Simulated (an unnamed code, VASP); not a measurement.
**ZnS: VASP beside the unnamed code**

File POSCAR:

```
ZnS
1.0
    3.7341822464      0.0000000000      0.0000000000
   -1.8670911232      3.2338966877      0.0000000000
    0.0000000000      0.0000000000     18.3084545760
Zn S
6 6
Direct
    0.3333333333      0.6666666667      0.8333300000
    0.6666666667      0.3333333333      0.3333300000
    0.6666666667      0.3333333333      0.6666700000
    0.3333333333      0.6666666667      0.1666700000
    0.0000000000      0.0000000000      0.5000000000
    0.0000000000      0.0000000000      0.0000000000
    0.3333333333      0.6666666667      0.9583300000
    0.6666666667      0.3333333333      0.4583300000
    0.6666666667      0.3333333333      0.7916700000
    0.3333333333      0.6666666667      0.2916700000
    0.0000000000      0.0000000000      0.6250000000
    0.0000000000      0.0000000000      0.1250000000
```

File INCAR.step1:

```
  PREC = Accurate
  ENCUT = 520
  ISMEAR = -1
  SIGMA = 0.05
  LREAL = F
  LASPH = T
  NELM = 60
  NBANDS = 66
  GGA = PE
  ALGO = Normal
  EDIFF = 1E-4
  LWAVE = T
  LCHARG = F
```

The input INCAR.step2:

```
  PREC = Accurate
  ENCUT = 520
  EDIFF = 1E-6
  ISMEAR = -1
  SIGMA = 0.05
  LREAL = F
  LASPH = T
  NELM = 60
  ALGO = Normal
  ISIF = 2
  LWAVE = F
  LCHARG = F
  METAGGA = R2SCAN
  LMIXTAU = T
  IVDW = 12
  VDW_S6 = 1.0
  VDW_S8 = 0.78981345
  VDW_A1 = 0.49484001
  VDW_A2 = 5.73083694
  NBANDS = 66
  ISTART = 1
```

KPOINTS

```
regular mesh
0
Gamma
  8 8 2
```

Contents of input.yaml:

```yaml
crystal:
  lattice:
    - [3.7341822464, 0.0, 0.0]
    - [-1.8670911232, 3.2338966877, 0.0]
    - [0.0, 0.0, 18.308454576]
  atoms:
    - { symbol: Zn, position: [0.3333333333, 0.6666666667, 0.83333] }
    - { symbol: Zn, position: [0.6666666667, 0.3333333333, 0.33333] }
    - { symbol: Zn, position: [0.6666666667, 0.3333333333, 0.66667] }
    - { symbol: Zn, position: [0.3333333333, 0.6666666667, 0.16667] }
    - { symbol: Zn, position: [0.0, 0.0, 0.5] }
    - { symbol: Zn, position: [0.0, 0.0, 0.0] }
    - { symbol: S, position: [0.3333333333, 0.6666666667, 0.95833] }
    - { symbol: S, position: [0.6666666667, 0.3333333333, 0.45833] }
    - { symbol: S, position: [0.6666666667, 0.3333333333, 0.79167] }
    - { symbol: S, position: [0.3333333333, 0.6666666667, 0.29167] }
    - { symbol: S, position: [0.0, 0.0, 0.625] }
    - { symbol: S, position: [0.0, 0.0, 0.125] }
hamiltonian:
  xc: r2scan
  pseudopotentials: { kind: paw }
  dispersion: d3bj
kpoints:
  mp_grid: { grid: [8, 8, 2] }
scf:
  occupations: { method: fermi_dirac, width: 0.05 }
output:
  forces: true
  stress: true
  eigenvalues: true
```

Alike in both runs: task single point; functional r2SCAN; dispersion D3(BJ); k mesh 8 × 8 × 2; occupations fermi-dirac, width 0.05 eV; no spin polarisation.

|  | VASP | unnamed code |
| --- | --- | --- |
| version | VASP 6.6.1 | unnamed code |
| potentials or method | VASP PAW PBE potentials, release 64 (Zn, S) | unnamed-code PAW |
| plane-wave cutoff (eV) | 520 | 500 |
| valence electrons in the cell | 108 | 108 |

```tsv
	VASP	unnamed code	unnamed code less VASP
gap on the k mesh at the Fermi level (eV)	3.03	3.02	-0.016
least direct gap on the mesh (eV)	3.03	3.02	-0.016
pressure (GPa)	4.1	4.0	-0.01
traceless stress, the component that is largest in VASP (GPa)	0.06	0.06	+0.004
rms of the force components (eV/Å)	0.018	0.013	-0.0051
```

VASP's potentials were made for PBE, not for r2SCAN. Atom by atom the forces differ by 0.009 eV/Å (rms over components).

Time and hardware:

- unnamed code: 24 s of wall time on 2 threads of an Intel Xeon Platinum 8375C (Ice Lake), started by `dft run input.yaml --threads 2 --pin off --max-ram 5120MiB --backend cpu --events-out ev --progress --plain --runs-dir out`.

Each time is that of a single run on a shared host, so it is rough. A run may also have computed things that aren't shown. The unnamed code was a development build. These times show the scale of the cost.
